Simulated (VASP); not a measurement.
## Al3C: single point with PBE

The system is Al3C, a slab with vacuum.

```
CELL_PARAMETERS angstrom
2.85676 0.00000 0.00000
0.00000 2.85676 0.00000
0.00000 0.00000 19.67470
ATOMIC_POSITIONS crystal
Al 0.50000 0.50000 0.20331
Al 0.00000 0.00000 0.30927
Al 0.50000 0.50000 0.41549
C 0.83333 0.00000 0.40516
```

| Property | Result |
| --- | --- |
| Program | VASP 6.6.1 |
| Task | single point |
| Functional | PBE |
| Potentials or basis | VASP PAW PBE potentials, release 64 (Al, C) |
| Cutoff | 520 eV |
| k mesh | 9 × 9 × 1 |
| Occupations | gaussian, width 0.1 eV |
| Spin | no spin polarisation |

| Item | Value |
| --- | --- |
| Largest force | 5.652 eV/Å |
| Band gap on the k mesh | zero (an odd number of electrons rules out a gap without spin polarisation) |

Forces in eV/Å, atoms in the order of the input:
```
Al  -0.092  0.000  0.453
Al  -0.077  0.000 -1.066
Al  -5.483  0.000  0.608
C    5.652  0.000  0.006
```

Levels at points of the mesh, in eV from the Fermi level:
| k point | band 4 | band 5 | band 6 | band 7 | band 8 | band 9 |
| --- | --- | --- | --- | --- | --- | --- |
| (0.00, 0.00, 0.00) | -3.39 | -1.10 | -0.52 | 0.54 | 2.26 | 3.31 |

Wall time 110 s on 1 thread of Intel Xeon 8481C (shared host), peak memory 0.29 GiB.
